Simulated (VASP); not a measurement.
A run of VASP 6.6.1:

The input INCAR:

```
SYSTEM = C
PREC     = Accurate       ! precision mode
ENCUT    = 600            ! plane-wave cutoff, eV
EDIFF    = 1E-6           ! SCF threshold, eV
ISMEAR   = -1             ! smearing method
SIGMA    = 0.1            ! smearing width, eV
LREAL    = .False.        ! projectors in reciprocal space
LASPH    = .True.         ! aspherical terms in the spheres
NELM     = 120            ! most SCF steps
ALGO     = Normal         ! electronic algorithm
ISIF     = 2              ! what is computed and relaxed
LWAVE    = .False.        ! write WAVECAR
LCHARG   = .False.        ! write CHGCAR
GGA      = RP             ! functional
NBANDS   = 11             ! bands
GGA_COMPAT= .False.
```

Contents of KPOINTS:

```
Automatic mesh
0
Gamma
  23 23 4
  0 0 0
```

File POSCAR:

```
C
1.0
    1.7094495233      0.0000000000      0.0000000000
   -0.8547247616      1.4804267137      0.0000000000
    0.0000000000      0.0000000000      9.0175786143
C
2
Direct
    0.3333333333      0.6666666667      0.2500000000
    0.6666666667      0.3333333333      0.7500000000
```

Potentials or basis: VASP PAW PBE potentials, release 64 (C).

Command:

```sh
$ cat potpaw_PBE.64/C/POTCAR > POTCAR
$ mpirun -np 1 vasp_std > vasp.out
```

Hardware: 1 thread of Intel Xeon 8481C, with other jobs on the host.

Task: How long does it take, and how much memory?

Result: Run time: 18 s on 1 thread of Intel Xeon 8481C, with other jobs on the host, peak memory 0.16 GiB. Counts: scf iterations 11, k points 168.
